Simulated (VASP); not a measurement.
NbH: single point with PBE

NbH:

```
Nb H
1.0
     2.97041    0.00000    0.00000
    -1.48520    2.57245    0.00000
     0.00000    0.00000    2.74814
Nb H
1 1
Direct
  0.66667 0.33333 0.50000
  0.33333 0.66667 0.00000
```

The cell was generated, and may not be a known phase.

```
Program             : VASP 6.6.1
Task                : single point
Functional          : PBE
Potentials or basis : VASP PAW PBE potentials, release 64 (Nb_sv, H)
Cutoff              : 520 eV
k mesh              : 24 × 24 × 20
Occupations         : gaussian, width 0.1 eV
Spin                : no spin polarisation
```

| Quantity | Value |
| --- | --- |
| Pressure | -0.4 GPa |
| Band gap on the k mesh | zero (bands 7 and 8 overlap by 1.43 eV) |

Levels at points of the mesh, in eV from the Fermi level:
| k point | band 4 | band 5 | band 6 | band 7 | band 8 | band 9 | band 10 | band 11 |
| --- | --- | --- | --- | --- | --- | --- | --- | --- |
| (0.00, 0.00, 0.00) | -30.61 | -9.59 | -3.35 | -0.54 | -0.54 | 4.07 | 4.07 | 6.42 |
| (0.50, 0.00, 0.00) | -30.50 | -6.80 | -2.62 | -2.45 | 1.14 | 3.47 | 4.22 | 7.51 |
| (0.00, 0.00, 0.50) | -30.59 | -5.58 | -3.73 | 0.38 | 0.38 | 0.87 | 0.87 | 8.45 |
| (0.50, 0.00, 0.50) | -30.81 | -7.34 | -2.78 | -0.41 | 1.24 | 4.59 | 4.89 | 5.78 |

Run time: 56 s on 1 thread of Intel(R) Xeon(R) 6975P-C (Granite Rapids), with other jobs on the host, peak memory 0.3 GiB.
